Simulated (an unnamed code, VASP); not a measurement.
Rb2H3 in VASP and in the unnamed code

```xyz
5
Lattice="5.1356 0.0000 0.0000 -2.5678 4.4476 0.0000 0.0000 0.0000 13.4239" Properties=species:S:1:pos:R:3 pbc="T T T"
Rb    2.5678    1.4825    2.4938
Rb    2.5678    1.4825   10.9302
H     0.0000    0.0000    6.3347
H     0.0000    0.0000    7.0892
H     2.5678    1.4825    0.0000
```

Alike in both runs: functional PBE; k mesh 6 × 6 × 2; occupations gaussian, width 0.1 eV; no spin polarisation.

The unnamed code relaxed the structure, and its values are those at the end. VASP's run is a single point on that final structure, the one shown.

```csv
,VASP,unnamed code
version,VASP 6.6.1,unnamed code
potentials or method,"VASP PAW PBE potentials, release 64 (Rb_sv, H)","scalar-relativistic, plane waves, PAW"
plane-wave cutoff (eV),520,420
valence electrons in the cell,21,21
```

|  | VASP | unnamed code | unnamed code less VASP |
| --- | --- | --- | --- |
| gap on the k mesh at the Fermi level (eV) | none | none | - |
| pressure (GPa) | 0.0 | 0.0 | +0.02 |
| rms of the force components (eV/Å) | 0.010 | 0.006 | -0.0041 |

A gap of «none» marks a metal or a gap that the smearing closes.

Cost of the runs:

|  | VASP | unnamed code |
| --- | --- | --- |
| wall time | not given | 33 s |
| run on | 1 core | 1 thread |
| processor | AMD EPYC 9R45 (Zen 5) | AMD EPYC 9R45 (Zen 5) |
| launch command | `mpirun -np 1 vasp_std > vasp.out` | `dft run input.yaml --threads 1 --pin off --max-ram 2048MiB --backend cpu --events-out ev --progress --plain --runs-dir out` |

Each time is that of a single run on a host shared with other jobs, which can slow it. The unnamed code's time covers its whole relaxation, of 27 steps. The unnamed code was a development build.
